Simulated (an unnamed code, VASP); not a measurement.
## Zr3GeMo in VASP and in the unnamed code

```
Zr Ge Mo
1.0
     4.62867    0.00000    0.00000
    -2.31433    4.00854    0.00000
     0.00000    0.00000    5.15095
Zr Ge Mo
3 1 1
Direct
  0.50000 0.00000 0.50000
  0.00000 0.50000 0.50000
  0.50000 0.50000 0.50000
  0.00000 0.00000 0.00000
  0.00000 0.00000 0.50000
```

Alike in both runs: task relaxation of cell and atoms; functional PBE; k mesh 6 × 6 × 4; occupations gaussian, width 0.1 eV; no spin polarisation.

|  | VASP | unnamed code |
| --- | --- | --- |
| version | VASP 6.6.1 | unnamed code |
| potentials or method | VASP PAW PBE potentials, release 64 (Zr_sv, Ge_d, Mo_sv), cutoff 600 eV | scalar-relativistic, plane waves, PAW |
| valence electrons in the cell | 64 | 64 |

```tsv
	VASP	unnamed code	unnamed code less VASP
gap on the k mesh at the Fermi level, each at its own relaxed structure (eV)	none	none	-
relaxed volume (Å³/atom)	27.67	27.68	+0.010
relaxed length of the cell vector where the two differ most in proportion (Å)	5.718	5.720	+0.0020
```

A gap of «none» marks a metal or a gap that the smearing closes.

Noted on VASP's run: the volume moved by over 15 %.

Cost of the runs:

|  | VASP | unnamed code |
| --- | --- | --- |
| wall time | not given | 138 s |
| run on | 1 core | 1 thread |
| processor | Intel Xeon 8259CL | Intel Xeon at 2.5 GHz (Skylake/Cascade Lake) |
| launch command | `mpirun -np 1 vasp_std > vasp.out` | `dft run input.yaml --threads 1 --pin off --max-ram 2560MiB --backend cpu --events-out ev --progress --plain --runs-dir out` |

Each time is that of a single run on a host shared with other jobs, which can slow it. The unnamed code's time covers its whole relaxation, of 12 steps. The unnamed code was a development build. These times show the scale of the cost.
